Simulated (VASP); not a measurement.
Input of a VASP 6.6.1 run:

INCAR

```
SYSTEM = Ba2O
PREC = Accurate
ENCUT = 520
EDIFF = 1E-6
ISMEAR = 0
SIGMA = 0.1
LREAL = .False.
LASPH = .True.
NELM = 60
ALGO = Normal
ISIF = 2
LWAVE = .False.
LCHARG = .False.
GGA = PE
NBANDS = 20
```

KPOINTS

```
Automatic mesh
0
Gamma
  18 18 18
  0 0 0
```

POSCAR

```
Ba2O
1.0
   -1.7655315327      1.7655315327      7.2058230393
    1.7655315327     -1.7655315327      7.2058230393
    1.7655315327      1.7655315327     -7.2058230393
Ba O
2 1
Direct
    0.6102483165      0.6102483165      0.0000000000
    0.3897516835      0.3897516835      0.0000000000
    0.0000000000      0.0000000000      0.0000000000
```

Potentials or basis: VASP PAW PBE potentials, release 64 (Ba_sv, O).

Run with:

```bash
$ cat potpaw_PBE.64/Ba_sv/POTCAR potpaw_PBE.64/O/POTCAR > POTCAR
$ mpirun -np 1 vasp_std > vasp.out
```

(1) Estimate the largest force.

(2) What does it give for the pressure?

## Answers

(1) 0.202 eV/Å.

(2) 1.0 GPa.

The PBE single point behind this (3 atoms in its input) took 30 min of wall time on one MPI rank of AMD EPYC 9R45 (Zen 5). The host was shared with other jobs, which can slow a run.
